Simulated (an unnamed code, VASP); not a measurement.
CuRu14 in VASP and in the unnamed code

```
CELL_PARAMETERS angstrom
5.44534 0.00000 0.00000
-2.72267 4.71581 0.00000
0.00000 0.00000 8.57401
ATOMIC_POSITIONS crystal
Ru 0.17029 0.33045 0.12275
Ru 0.32983 0.17058 0.87664
Ru 0.17077 0.83166 0.12196
Ru 0.32187 0.65232 0.38070
Ru 0.17222 0.84458 0.62801
Ru 0.32390 0.65501 0.86969
Ru 0.66868 0.32957 0.12187
Ru 0.84865 0.17926 0.38060
Ru 0.65548 0.32746 0.62820
Ru 0.84559 0.17693 0.86995
Ru 0.66399 0.83687 0.13063
Ru 0.83179 0.66755 0.37981
Ru 0.66536 0.83716 0.62666
Ru 0.83254 0.66779 0.87343
Cu 0.33463 0.16585 0.37605
```

Alike in both runs: functional PBE; k mesh 4 × 4 × 2; occupations methfessel-paxton of order 1, width 0.1 eV; no spin polarisation.

The unnamed code relaxed the structure, and its values are those at the end. VASP's run is a single point on that final structure, the one shown.

|  | VASP | unnamed code |
| --- | --- | --- |
| version | VASP 6.6.1 | unnamed code |
| potentials or method | VASP PAW PBE potentials, release 64 (Ru_pv, Cu), cutoff 520 eV | plane-wave PAW DFT |
| valence electrons in the cell | 207 | 243 |

```tsv
	VASP	unnamed code	unnamed code less VASP
rms of the force components (eV/Å)	0.006	0.006	+0.0003
```

VASP's potentials hold 207 valence electrons a cell and the unnamed code's 243, so a difference there can come from the potentials and not from the codes.

The k mesh is coarse, so the values compare programs but aren't converged.

Cost of the runs:

|  | VASP | unnamed code |
| --- | --- | --- |
| wall time | not given | 23 s |
| run on | 1 core | 2 threads |
| processor | Intel Xeon 8259CL | AMD EPYC 7R13 (Zen 3) |
| GPUs | none | 1 NVIDIA H100 GPU |
| launch command | `mpirun -np 1 vasp_std > vasp.out` | not recorded |

Each time is that of a single run on a host shared with other jobs, which can slow it. The unnamed code's time covers its whole relaxation, of 6 steps. The unnamed code was a development build.
